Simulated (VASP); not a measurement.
# Mg3Si in VASP: notebook, part 2 of 2

VASP 6.6.1. Earlier steps stand in the parts before.

**3. Single point, PBEsol (atoms moved at random)**

INCAR

```
PREC     = Accurate       # precision mode
ENCUT    = 600            # plane-wave cutoff, eV
EDIFF    = 1E-6           # SCF threshold, eV
ISMEAR   = -1             # smearing method
SIGMA    = 0.05           # smearing width, eV
LREAL    = F              # projectors in reciprocal space
LASPH    = T              # aspherical terms in the spheres
NELM     = 120            # most SCF steps
ALGO     = Normal         # electronic algorithm
ISIF     = 2              # what is computed and relaxed
LWAVE    = F              # write WAVECAR
LCHARG   = T              # write CHGCAR
GGA      = PS             # functional
LELF     = T              # ELF
LVHAR    = T            
NBANDS   = 13             # bands
GGA_COMPAT= F
```

KPOINTS

```
regular mesh
0
Gamma
  9 6 5
```

POSCAR

```
Mg3Si
1.0
    3.1272510000      0.0000000000      0.0000000000
    0.0000000000      4.9351920000      0.0000000000
    0.0000000000      0.0000000000      5.1963370000
Si Mg
1 3
Direct
    0.5035710000     -0.0086240000      0.1565440000
    0.5006690000      0.5024860000      0.8293300000
   -0.0016810000      0.5037700000      0.3265720000
    0.0066000000     -0.0028630000      0.6745470000
```

Potentials or basis: VASP PAW PBE potentials, release 64 (Si, Mg).

On the command line:

```
cat potpaw_PBE.64/Si/POTCAR potpaw_PBE.64/Mg/POTCAR > POTCAR
mpirun -np 1 vasp_std > vasp.out
```

OUTCAR:

```text
PREC = Accurate
   ENCUT = 600
   EDIFF = 1E-6
   ISMEAR = -1
   LREAL = F
   LASPH = T
   NELM = 120
   ISIF = 2
   GGA = PS

 ion  position               nearest neighbor table
   1  0.504  0.991  0.157-   4 2.95   2 2.95   4 2.96   3 2.99   3 3.01   2 3.04   3 3.09   4 3.11
                             3 3.11   4 3.12
   2  0.501  0.502  0.829-   1 2.95   4 3.00   3 3.02   4 3.02   3 3.02   3 3.04   1 3.04   4 3.04
                             3 3.05   4 3.06
   3  0.998  0.504  0.327-   1 2.99   1 3.01   2 3.02   2 3.02   4 3.03   2 3.04   2 3.05   4 3.09
                             1 3.09   1 3.11
   4  0.007  0.997  0.675-   1 2.95   1 2.96   2 3.00   2 3.02   3 3.03   2 3.04   2 3.06   3 3.09
                             1 3.11   1 3.12

  LATTYP: Found a simple orthorhombic cell.
 ALAT       =     3.1272510000
 B/A-ratio  =     1.5781246852
 C/A-ratio  =     1.6616309340

  Lattice vectors:

 A1 = (   3.1272510000,   0.0000000000,   0.0000000000)
 A2 = (   0.0000000000,   4.9351920000,   0.0000000000)
 A3 = (   0.0000000000,   0.0000000000,   5.1963370000)

Analysis of symmetry for initial positions (statically):
[... 193 lines left out ...]
      8       7.0884      0.00000
      9       7.4364      0.00000
     10       8.0421      0.00000
     11      10.8100      0.00000
     12      13.3725      0.00000
     13      14.4120      0.00000
[... 354 lines left out ...]
  band No.  band energies     occupation
      1      -4.7614      2.00000
      2      -2.2873      2.00000
      3       1.3181      2.00000
      4       2.0538      2.00000
      5       2.4846      2.00000
      6       3.7699      1.99612
      7       7.9813      0.00000
      8       8.2992      0.00000
      9       8.8722      0.00000
     10      11.1017      0.00000
     11      11.9727      0.00000
     12      12.1659      0.00000
     13      13.1105      0.00000

 [... further k-points ...]

------------------------ aborting loop because EDIFF is reached ----------------------------------------

  FORCE on cell =-STRESS in cart. coord.  units (eV):
  Direction    XX          YY          ZZ          XY          YZ          ZX
  --------------------------------------------------------------------------------------
  -------------------------------------------------------------------------------------
  Total       -0.6795920     -0.6535391     -0.2868053     -0.0071593      0.0371884      0.0263568
  in kB      -13.5767160    -13.0562389     -5.7297232     -0.1430270      0.7429407      0.5265488
  external PRESSURE =     -10.7875594 kB  Pullay stress =       0.0000000 kB

 VOLUME and BASIS-vectors are now :
 -----------------------------------------------------------------------------
  energy-cutoff  :      600.00
  volume of cell :       80.20
      direct lattice vectors                 reciprocal lattice vectors
     3.127251000  0.000000000  0.000000000     0.319769664  0.000000000  0.000000000
     0.000000000  4.935192000  0.000000000     0.000000000  0.202626362  0.000000000
     0.000000000  0.000000000  5.196337000     0.000000000  0.000000000  0.192443254

 POSITION                                       TOTAL-FORCE (eV/Angst)
 -----------------------------------------------------------------------------------
      1.57479      4.89263      0.81346        -0.004138      0.091592      0.075839
      1.56572      2.47986      4.30948         0.015838     -0.111412      0.227353
      3.12199      2.48620      1.69698         0.009938     -0.099376     -0.204773
      0.02064      4.92106      3.50517        -0.021638      0.119196     -0.098419
 -----------------------------------------------------------------------------------
    total drift:                               -0.000020     -0.000021      0.000274

  FREE ENERGIE OF THE ION-ELECTRON SYSTEM (eV)
  ---------------------------------------------------
  free  energy   TOTEN  =       -10.5749873083 eV

  energy  without entropy=      -10.5579364999  energy(sigma->0) =      -10.56646190
```

stdout:

```text
POSCAR found type information on POSCAR SiMg
 POSCAR found :  2 types and       4 ions
 scaLAPACK will be used
 -----------------------------------------------------------------------------
|                                                                             |
|                                                                             |
|     You enforced a specific xc type in the INCAR file but a different       |
|     I HOPE YOU KNOW WHAT YOU ARE DOING!                                     |
|                                                                             |
 -----------------------------------------------------------------------------

 LDA part: xc-table for (Slater+PW92), standard interpolation
 POSCAR, INCAR and KPOINTS ok, starting setup
 FFT: planning ... GRIDC
 FFT: planning ... GRID_SOFT
 FFT: planning ... GRID
 WAVECAR not read
 entering main loop
```

Wall time 1.8 min (1 thread of Intel Xeon 8481C, shared host); peak memory 0.33 GiB.

What came out:

* Free energy: -10.5750 eV
* Pressure: -1.1 GPa
* Largest force: 0.254 eV/Å
* Band gap on the k mesh: zero (bands 5 and 6 overlap by 2.84 eV)

Forces in eV/Å, atoms in the order of the input:
```
Si  -0.004  0.092  0.076
Mg   0.016 -0.111  0.227
Mg   0.010 -0.099 -0.205
Mg  -0.022  0.119 -0.098
```

Caveat: the cell differs from its parent crystal (atoms moved at random); the PAW data sets were made with another functional, which shifts forces and pressure a little.

**4. Relaxation of cell and atoms, PBEsol, target pressure 30 GPa, at which the enthalpy is minimised**

This run uses another cell than the first one, of 20.05 Å³/atom.

INCAR

```
SYSTEM = Mg3Si
PREC = Accurate
ENCUT = 600
EDIFF = 1E-7
ISMEAR = -1
SIGMA = 0.05
LREAL = .False.
LASPH = .True.
NELM = 120
ALGO = Normal
ISIF = 3
LWAVE = .False.
LCHARG = .False.
GGA = PS
IBRION = 2
NSW = 60
EDIFFG = -0.01
PSTRESS = 300.0
GGA_COMPAT = .False.
NELMIN = 4
```

KPOINTS

```
regular mesh
0
Gamma
  9 6 5
  0 0 0
```

POSCAR

```
Mg3Si
1.0
    3.1272510000      0.0000000000      0.0000000000
    0.0000000000      4.9351920000      0.0000000000
    0.0000000000      0.0000000000      5.1963370000
Si Mg
1 3
Direct
    0.5000000000      0.0000000000      0.1643670000
    0.5000000000      0.5000000000      0.8413820000
    0.0000000000      0.5000000000      0.3264760000
    0.0000000000      0.0000000000      0.6677750000
```

On the command line:

```
cat potpaw_PBE.64/Si/POTCAR potpaw_PBE.64/Mg/POTCAR > POTCAR
mpirun -np 1 vasp_std > vasp.out
```

Wall time 8.2 min (1 thread of Intel Xeon 8481C, shared host); peak memory 0.27 GiB.

Results (log left out):

```
Free energy                                                : -9.1305 eV
Relaxed volume                                             : 14.16 Å³/atom
Relaxed cell                                               : a = 2.652 Å, b = 4.461 Å, c = 4.789 Å, α = 90.00°, β = 90.00°, γ = 90.00°
Space group after relaxing (to 0.1 Å)                      : Pmm2 (No. 25)
Energy change on relaxing (the run minimises the enthalpy) : +364.6 meV/atom
Ionic steps                                                : 25
Pressure after relaxing                                    : 30.0 GPa
Largest force after relaxing                               : 0.006 eV/Å
Band gap on the k mesh                                     : zero (bands 5 and 6 overlap by 3.26 eV)
```

Forces in eV/Å, atoms in the order of the input:
```
Si   0.000  0.000  0.006
Mg   0.000  0.000  0.000
Mg   0.000  0.000 -0.001
Mg   0.000  0.000 -0.005
```

The path:
| step | energy change (eV) | largest force (eV/Å) | pressure (GPa) | volume (Å³) |
| --- | --- | --- | --- | --- |
| 1 | 0.0000 | 0.0340 | -1.20 | 80.20 |
| 2 | 6.5068 | 0.7531 | 99.04 | 42.88 |
| 3 | 1.3615 | 0.2570 | 27.75 | 57.51 |
| 4 | 1.4822 | 0.2713 | 29.53 | 56.83 |
| 5 | 1.5599 | 0.2803 | 30.66 | 56.42 |
| 6 | 1.5560 | 0.0666 | 30.78 | 56.34 |
| 7 | 1.5648 | 0.1728 | 31.01 | 56.25 |
| 8 | 1.5683 | 0.2176 | 31.07 | 56.23 |
| 9 | 1.3975 | 0.1546 | 28.78 | 57.09 |
| 10 | 1.3312 | 0.1322 | 27.89 | 57.44 |
| 11 | 1.3149 | 0.1104 | 27.74 | 57.51 |
| 12 | 1.3032 | 0.1388 | 27.62 | 57.57 |
| 13 | 1.3522 | 0.1405 | 28.37 | 57.28 |
| 14 | 1.4674 | 0.1443 | 30.09 | 56.64 |
| 15 | 1.4842 | 0.1448 | 30.34 | 56.55 |
| 16 | 1.4810 | 0.1308 | 30.30 | 56.57 |
| 17 | 1.4723 | 0.0887 | 30.18 | 56.60 |
| 18 | 1.4579 | 0.0651 | 29.96 | 56.68 |
| 19 | 1.4621 | 0.0640 | 30.03 | 56.65 |
| 20 | 1.4565 | 0.0591 | 29.96 | 56.68 |
| 21 | 1.4409 | 0.0438 | 29.75 | 56.75 |
| 22 | 1.4348 | 0.0371 | 29.66 | 56.78 |
| 23 | 1.4828 | 0.0144 | 30.36 | 56.53 |
| 24 | 1.4615 | 0.0169 | 30.05 | 56.64 |
| 25 | 1.4585 | 0.0056 | 30.01 | 56.66 |

Final structure:
```yaml
crystal:
  lattice:
    - [2.65206, 0.00000, 0.00000]
    - [0.00000, 4.46118, 0.00000]
    - [0.00000, 0.00000, 4.78871]
  atoms:
    - { symbol: Si, position: [0.50000, 0.00000, 0.16102] }
    - { symbol: Mg, position: [0.50000, 0.50000, 0.84435] }
    - { symbol: Mg, position: [0.00000, 0.50000, 0.33459] }
    - { symbol: Mg, position: [0.00000, 0.00000, 0.66004] }
```

Levels at points of the mesh, in eV from the Fermi level:
| k point | band 2 | band 3 | band 4 | band 5 | band 6 | band 7 | band 8 | band 9 |
| --- | --- | --- | --- | --- | --- | --- | --- | --- |
| (0.00, 0.00, 0.00) | -4.82 | -4.76 | -4.27 | -2.25 | 1.73 | 2.55 | 3.20 | 3.76 |
| (0.00, 0.50, 0.00) | -8.00 | -4.07 | -2.55 | -2.45 | -0.84 | 4.62 | 5.23 | 7.58 |

Caveat: the cell is relaxed towards a set pressure, so the run minimises the enthalpy, not the energy; the volume moved by over 15 % at a fixed basis, so the end points are rough; the PAW data sets were made with another functional, which shifts forces and pressure a little.

**5. Summary**

| task | cell | gap on the mesh (eV) | pressure (GPa) | largest force (eV/Å) |
| --- | --- | --- | --- | --- |
| single point | a = 3.106, b = 4.902, c = 5.161 Å, 4 atoms, atomic positions A | none | -0.3 | 0.03 |
| single point | a = 3.127, b = 4.935, c = 5.196 Å, 4 atoms, atomic positions B | none | -1.1 | 0.25 |
| relaxation of cell and atoms | relaxed to 30 GPa from a = 3.127, b = 4.935, c = 5.196 Å, 4 atoms, atomic positions A | none | 30.0 | 0.01 |

Alike in all rows: level PBEsol; potentials or basis VASP PAW PBE potentials, release 64 (Si, Mg); no spin polarisation; k mesh 9 × 6 × 5; cutoff (eV) 600; smearing fermi-dirac 0.05 eV.

Caveats: the PAW data sets were made with another functional, which shifts forces and pressure a little; the cell is relaxed towards a set pressure, so the run minimises the enthalpy, not the energy (at least some runs); the volume moved by over 15 % at a fixed basis, so the end points are rough (at least some runs).

Total energies depend on the potentials used, so only differences within one code and one set of settings carry meaning.
